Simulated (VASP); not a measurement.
# Al5Si4P5 (an interface model) in VASP: single point with PBEsol

Aim: the single point of Al5Si4P5 (an interface model) with PBEsol.

All numbers are computed with VASP 6.6.1; they aren't measurements. Logs are shortened: lines on timing, memory, paths and dates and some standing lists are left out, and cuts for length are marked.

## Step 1: The cell of the first run

The cell holds layers of an interface, 28 atoms: a = 3.868 Å, b = 5.470 Å, c = 26.983 Å, α = 90.00°, β = 90.00°, γ = 90.00°.

## Step 2: Single point, PBEsol

Contents of INCAR:

```
PREC = Accurate
ENCUT = 520
EDIFF = 1E-6
ISMEAR = -1
SIGMA = 0.05
LREAL = Auto
LASPH = T
NELM = 60
ALGO = Normal
ISIF = 2
LWAVE = F
LCHARG = T
GGA = PS
LELF = T
LVHAR = T
NELECT = 106.0
NBANDS = 76
```

Contents of KPOINTS:

```
regular mesh
0
Gamma
  4 3 1
```

Contents of POSCAR:

```
Al5Si4P5
1.0
    2.7350000000     -2.7350000000      0.0000000000
    0.0000000000      0.0000000000      5.4700000000
  -19.0798820000    -19.0798820000      0.0000000000
Al Si P
10 8 10
Direct
    0.0066830000      0.0043980000      0.8548480000
    0.9884160000      0.0020130000      0.5676830000
    0.0119710000      0.0124950000      0.2815800000
    0.9872910000      0.0009210000      0.7163000000
    0.9980340000      0.9935900000      0.4274570000
    0.5139230000      0.5022990000      0.7846120000
    0.5105580000      0.5106820000      0.5005240000
    0.4792210000      0.5038240000      0.9301470000
    0.5009850000      0.4925010000      0.6413240000
    0.4868910000      0.4848170000      0.3537230000
    0.0050530000      0.9976730000      0.9984330000
    0.0074580000      0.2498370000      0.2161280000
    0.0022930000      0.9969940000      0.1388120000
    0.9949170000      0.2489950000      0.0710800000
    0.4976870000      0.4916320000      0.2133820000
    0.5091840000      0.7451680000      0.1430440000
    0.5077020000      0.4941540000      0.0710520000
    0.5116630000      0.7567510000      0.0042800000
    0.0080320000      0.2496970000      0.7857850000
    0.9936860000      0.2528060000      0.4993470000
    0.0062040000      0.2425840000      0.9265890000
    0.0045110000      0.2479220000      0.6408430000
    0.9912010000      0.2362700000      0.3563830000
    0.5017060000      0.7573350000      0.7142360000
    0.5111330000      0.7417720000      0.4283580000
    0.4948690000      0.7577730000      0.8568260000
    0.5038790000      0.7519070000      0.5697960000
    0.5002460000      0.7517850000      0.2857290000
```

Potentials or basis: VASP PAW PBE potentials, release 64 (Al, Si, P).

Command:

```
$ cat potpaw_PBE.64/Al/POTCAR potpaw_PBE.64/Si/POTCAR potpaw_PBE.64/P/POTCAR > POTCAR
$ mpirun -np 1 vasp_std > vasp.out
```

OUTCAR:

```text
PREC = Accurate
   ENCUT = 520
   EDIFF = 1E-6
   ISMEAR = -1
   LREAL = Auto
   LASPH = T
   NELM = 60
   ISIF = 2
   GGA = PS
   NELECT = 106.0

 ion  position               nearest neighbor table
   1  0.007  0.004  0.855-  19 2.30  26 2.32  21 2.33  26 2.40
   2  0.988  0.002  0.568-  20 2.30  27 2.32  22 2.39  27 2.42
   3  0.012  0.012  0.282-  12 2.19  23 2.36  28 2.37  28 2.44
   4  0.987  0.001  0.716-  24 2.30  19 2.32  24 2.40  22 2.44
   5  0.998  0.994  0.427-  23 2.33  25 2.33  20 2.40  25 2.42
   6  0.514  0.502  0.785-  24 2.36  19 2.36  19 2.40  26 2.40
[... 20 lines left out ...]
  27  0.504  0.752  0.570-   7 2.29   2 2.32   9 2.40   2 2.42
  28  0.500  0.752  0.286-  10 2.35   3 2.37  15 2.42   3 2.44

  LATTYP: Found a simple orthorhombic cell.
 ALAT       =     3.8678740931
 B/A-ratio  =     1.4142135624
 C/A-ratio  =     6.9761908592

  Lattice vectors:

 A1 = (   2.7350000000,  -2.7350000000,   0.0000000000)
 A2 = (   0.0000000000,   0.0000000000,   5.4700000000)
 A3 = ( -19.0798820000, -19.0798820000,   0.0000000000)

Analysis of symmetry for initial positions (statically):
=====================================================================
 Subroutine PRICEL returns:
 Original cell was already a primitive cell.

 Routine SETGRP: Setting up the symmetry group for a
 simple orthorhombic supercell.

 Subroutine GETGRP returns: Found  1 space group operations
 (whereof  1 operations were pure point group operations)
 out of a pool of  8 trial point group operations.

The static configuration has the point symmetry C_1 .

Analysis of symmetry for dynamics (positions and initial velocities):
=====================================================================
 Subroutine PRICEL returns:
 Original cell was already a primitive cell.

 Routine SETGRP: Setting up the symmetry group for a
 simple orthorhombic supercell.

 Subroutine GETGRP returns: Found  1 space group operations
 (whereof  1 operations were pure point group operations)
 out of a pool of  8 trial point group operations.

The dynamic configuration has the point symmetry C_1 .

 Subroutine INISYM returns: Found  1 space group operations
 (whereof  1 operations are pure point group operations),
 and found     1 'primitive' translations

----------------------------------------------------------------------------------------

                                     Primitive cell

  volume of cell :     570.8872

  direct lattice vectors                    reciprocal lattice vectors
     2.735000000 -2.735000000  0.000000000     0.182815356 -0.182815356  0.000000000
     0.000000000  0.000000000  5.470000000     0.000000000  0.000000000  0.182815356
   -19.079882000-19.079882000  0.000000000    -0.026205613 -0.026205613  0.000000000

  length of vectors
     3.867874093  5.470000000 26.983027893     0.258539957  0.182815356  0.037060333

  position of ions in fractional coordinates (direct lattice)
     0.006683000  0.004398000  0.854848000
     0.988416000  0.002013000  0.567683000
     0.011971000  0.012495000  0.281580000
     0.987291000  0.000921000  0.716300000
     0.998034000  0.993590000  0.427457000
     0.513923000  0.502299000  0.784612000
[... 20 lines left out ...]
     0.503879000  0.751907000  0.569796000
     0.500246000  0.751785000  0.285729000

  ion indices of the primitive-cell ions
   primitive index   ion index
                 1           1
                 2           2
                 3           3
                 4           4
                 5           5
                 6           6
[... 20 lines left out ...]
                27          27
                28          28

----------------------------------------------------------------------------------------

 KPOINTS: regular mesh

Automatic generation of k-mesh.
 Grid dimensions read from file:
 generate k-points for:    4    3    1

 Generating k-lattice:

  Cartesian coordinates                     Fractional coordinates (reciprocal lattice)
     0.045703839 -0.045703839  0.000000000     0.250000000  0.000000000  0.000000000
     0.000000000  0.000000000  0.060938452     0.000000000  0.333333333  0.000000000
    -0.026205613 -0.026205613  0.000000000     0.000000000  0.000000000  1.000000000

  Length of vectors
     0.064634989  0.060938452  0.037060333

  Shift w.r.t. Gamma in fractional coordinates (k-lattice)
     0.000000000  0.000000000  0.000000000

 Subroutine IBZKPT returns following result:
 ===========================================

 Found      7 irreducible k-points:

 Following reciprocal coordinates:
            Coordinates               Weight
  0.000000  0.000000  0.000000      1.000000
  0.250000  0.000000  0.000000      2.000000
  0.500000  0.000000  0.000000      1.000000
  0.000000  0.333333  0.000000      2.000000
  0.250000  0.333333  0.000000      2.000000
  0.250000 -0.333333  0.000000      2.000000
  0.500000  0.333333  0.000000      2.000000
   k-points           NKPTS =      7   k-points in BZ     NKDIM =      7   number of bands    NBANDS=     76
   number of dos      NEDOS =    301   number of ions     NIONS =     28
   total plane-waves  NPLWV = 264600
   dimension x,y,z NGX =    30 NGY =   42 NGZ =  210
   dimension x,y,z NGXF=    60 NGYF=   84 NGZF=  420
   ions per type =              10   8  10
   NGX,Y,Z   is equivalent  to a cutoff of  12.89, 12.76, 12.94 a.u.
   NGXF,Y,Z  is equivalent  to a cutoff of  25.79, 25.53, 25.88 a.u.
 SYSTEM =  unknown system
   PREC   = accura    normal or accurate (medium, high low for compatibility)
   ISTART =      0    job   : 0-new  1-cont  2-samecut
   ICHARG =      2    charge: 1-file 2-atom 10-const
   ISPIN  =      1    spin polarized calculation?
   LNONCOLLINEAR =      F non collinear calculations
   LSORBIT =      F    spin-orbit coupling
   LASPH  =      T    aspherical Exc in radial PAW
   ENCUT  =  520.0 eV  38.22 Ry    6.18 a.u.   7.19 10.17 50.17*2*pi/ulx,y,z
   NELM   =     60;   NELMIN=  2; NELMDL= -5     # of ELM steps
   EDIFF  = 0.1E-05   stopping-criterion for ELM
   LREAL  =      T    real-space projection
   EDIFFG = 0.1E-04   stopping-criterion for IOM
   NSW    =      0    number of steps for IOM
   IBRION =     -1    ionic relax: 0-MD 1-quasi-New 2-CG
   NFREE  =      0    steps in history (QN), initial steepest desc. (CG)
   ISIF   =      2    stress and relaxation
   ISYM   =      2    0-nonsym 1-usesym 2-fastsym
   POTIM  = 0.5000    time-step for ionic-motion
   TEBEG  =    0.0;   TEEND  =   0.0 temperature during run
   PSTRESS=    0.0 pullay stress
   NELECT =     106.0000    total number of electrons
   NUPDOWN=      -1.0000    fix difference up-down
   EMIN   =  10.00;   EMAX   =-10.00  energy-range for DOS
   EFERMI =   0.00;   METHOD = LEGACY
   ISMEAR =    -1;   SIGMA  =   0.05  broadening in eV -4-tet -1-fermi 0-gaus
   EFERMI_NEDOS =   21; number of points for ismear=-14 and -15
   IALGO  =     38    algorithm
   IMIX   =      4    mixing-type and parameters
     AMIX     =   0.40;   BMIX     =  1.00
     AMIX_MAG =   1.60;   BMIX_MAG =  1.00
  volume/ion in A,a.u.               =      20.39       137.59
  Fermi-wavevector in a.u.,A,eV,Ry     =   0.933957  1.764922 11.868020  0.872275
  Thomas-Fermi vector in A             =   2.060712
   LORBIT       =      0    0 simple, 1 ext, 2 COOP (PROOUT), +10 PAW based schemes
   GGA     = PS    functional components
   LHFCALC =     F    Hartree Fock is set to
   AEXX    =    0.0000 exact exchange contribution
   IVDW    =     0    specifies the selected vdW correction
   LEPSILON=     F    determine dielectric tensor
   LRPA    =     F    only Hartree local field effects (RPA)
 non-spin polarized calculation
  energy-cutoff  :      520.00
  volume of cell :      570.89
 maximum number of plane-waves:     15406
 NGX is ok and might be reduce to    30
   NGX = 15   NGY = 21   NGZ =101

 number of electron     106.0000001 magnetization

 Free energy of the ion-electron system (eV)
  ---------------------------------------------------
  ext. energy  EPLUGINS =         0.00000000
  ---------------------------------------------------
  free energy    TOTEN  =      -180.37972561 eV

  energy without entropy =     -180.21396019  energy(sigma->0) =     -180.29684290

 E-fermi :   4.0678     XC(G=0):  -9.2177

 val. band max:        4.0650899049   @ k =   0.2500   0.3333   0.0000
 cond. band min:       4.0830735242   @ k =   0.0000   0.3333   0.0000
 fundamental gap:      0.0179836193
 Fermi energy:         4.0677744371

 k-point     1 :       0.0000    0.0000    0.0000
  band No.  band energies     occupation
      1      -6.8826      2.00000
      2      -6.7592      2.00000
      3      -6.6549      2.00000
      4      -6.3080      2.00000
      5      -6.1907      2.00000
      6      -5.6715      2.00000
[... 57 lines left out ...]
     64       7.7052      0.00000
     65       7.7166      0.00000

 k-point     2 :       0.2500    0.0000    0.0000
  band No.  band energies     occupation
      1      -6.4345      2.00000
      2      -6.3310      2.00000
      3      -6.2078      2.00000
      4      -5.8838      2.00000
      5      -5.7461      2.00000
      6      -5.3001      2.00000
[... 57 lines left out ...]
     64       7.9016      0.00000
     65       7.9292      0.00000

 k-point     3 :       0.5000    0.0000    0.0000
  band No.  band energies     occupation
      1      -5.6264      2.00000
      2      -5.4906      2.00000
      3      -5.2773      2.00000
      4      -5.1857      2.00000
      5      -5.0832      2.00000
      6      -5.0412      2.00000
[... 57 lines left out ...]
     64       7.1200      0.00000
     65       7.2425      0.00000

 k-point     4 :       0.0000    0.3333    0.0000
  band No.  band energies     occupation
      1      -6.5012      2.00000
      2      -6.3939      2.00000
      3      -6.2660      2.00000
      4      -5.9772      2.00000
      5      -5.8422      2.00000
      6      -5.5126      2.00000
[... 57 lines left out ...]
     64       7.7229      0.00000
     65       7.7791      0.00000

 k-point     5 :       0.2500    0.3333    0.0000
  band No.  band energies     occupation
      1      -6.1088      2.00000
      2      -6.0118      2.00000
      3      -5.8678      2.00000
      4      -5.6100      2.00000
      5      -5.4269      2.00000
      6      -5.1827      2.00000
[... 57 lines left out ...]
     64       8.1002      0.00000
     65       8.3139      0.00000

 k-point     6 :       0.2500   -0.3333    0.0000
  band No.  band energies     occupation
      1      -6.1132      2.00000
      2      -6.0136      2.00000
      3      -5.8714      2.00000
      4      -5.6095      2.00000
      5      -5.4291      2.00000
      6      -5.1808      2.00000
[... 57 lines left out ...]
     64       8.1319      0.00000
     65       8.2972      0.00000

 k-point     7 :       0.5000    0.3333    0.0000
  band No.  band energies     occupation
      1      -5.5442      2.00000
      2      -5.3943      2.00000
      3      -5.1777      2.00000
      4      -5.1268      2.00000
      5      -5.0110      2.00000
      6      -4.9702      2.00000
[... 57 lines left out ...]
     64       7.8650      0.00000
     65       7.9133      0.00000
 [bands above 65 left out]

------------------------ aborting loop because EDIFF is reached ----------------------------------------

  FORCE on cell =-STRESS in cart. coord.  units (eV):
  Direction    XX          YY          ZZ          XY          YZ          ZX
  --------------------------------------------------------------------------------------
  -------------------------------------------------------------------------------------
  Total      -52.5784194    -52.4257861    -53.4900460      0.2343257      2.8897556      5.4214282
  in kB     -147.5597027   -147.1313422   -150.1181543      0.6576279      8.1100093     15.2150701
  external PRESSURE =    -148.2697331 kB  Pullay stress =       0.0000000 kB

 VOLUME and BASIS-vectors are now :
 -----------------------------------------------------------------------------
  energy-cutoff  :      520.00
  volume of cell :      570.89
      direct lattice vectors                 reciprocal lattice vectors
     2.735000000 -2.735000000  0.000000000     0.182815356 -0.182815356  0.000000000
     0.000000000  0.000000000  5.470000000     0.000000000  0.000000000  0.182815356
   -19.079882000-19.079882000  0.000000000    -0.026205613 -0.026205613  0.000000000

 POSITION                                       TOTAL-FORCE (eV/Angst)
 -----------------------------------------------------------------------------------
    -16.29212    -16.32868      0.02406        -0.274836      0.280501     -0.444160
     -8.12801    -13.53464      0.01101        -0.072785     -0.737964     -0.083360
     -5.33977     -5.40525      0.06835        -2.094545     -1.649461     -2.051958
    -10.96668    -16.36716      0.00504         0.784718      0.102209      0.236072
     -5.42621    -10.88545      5.43494         0.052070     -0.473653      0.044390
    -13.56472    -16.37588      2.74758        -0.277387      0.006835      0.024617
[... 20 lines left out ...]
     -9.49353    -12.24975      4.11293        -0.808567     -0.128191      0.133675
     -4.08350     -6.81985      4.11226         1.163139      0.749752     -0.547296
 -----------------------------------------------------------------------------------
    total drift:                                0.003709     -0.010024     -0.002932

  FREE ENERGIE OF THE ION-ELECTRON SYSTEM (eV)
  ---------------------------------------------------
  free  energy   TOTEN  =      -180.3797256080 eV

  energy  without entropy=     -180.2139601879  energy(sigma->0) =     -180.29684290
```

It took 8.4 min on 1 thread of AMD EPYC 7R13 (Zen 3), shared host; peak memory 0.62 GiB.

Results:

```yaml
Free_energy: -180.3797 eV
Largest_force: 3.537 eV/Å
```

Forces in eV/Å, atoms in the order of the input:
```
Al  -0.275  0.281 -0.444
Al  -0.073 -0.738 -0.083
Al  -2.095 -1.649 -2.052
Al   0.785  0.102  0.236
Al   0.052 -0.474  0.044
Al  -0.277  0.007  0.025
Al  -0.080  0.567 -0.550
Al   1.254  0.274 -0.214
Al  -0.130 -0.200  0.481
Al  -0.394 -0.617  0.181
Si   0.802  0.469  0.689
Si   2.062  2.616  1.188
Si  -0.710 -0.999  0.071
Si   0.613 -0.144  0.090
Si  -0.507 -1.001  0.930
Si  -0.025  0.252  0.187
Si  -0.447  0.250  0.026
Si  -0.359 -0.077  0.448
P    0.211  0.017  0.543
P    0.720  0.010  0.082
P   -1.574 -0.553 -0.197
P   -0.222 -0.121 -0.368
P    0.165  0.275  0.206
P   -0.010  0.624 -0.477
P    0.121  0.754 -0.108
P    0.038 -0.545 -0.520
P   -0.809 -0.128  0.134
P    1.163  0.750 -0.547
```

Caveat: the k points lie up to 0.41 Å⁻¹ apart, too coarse for converged energies and pressures of a metal; the cell carries a net charge on a neutralising background, which shifts energy and pressure; the cell is charged against a uniform background, so pressure and absolute levels hang on convention; the PAW data sets were made with another functional, which shifts forces and pressure a little.
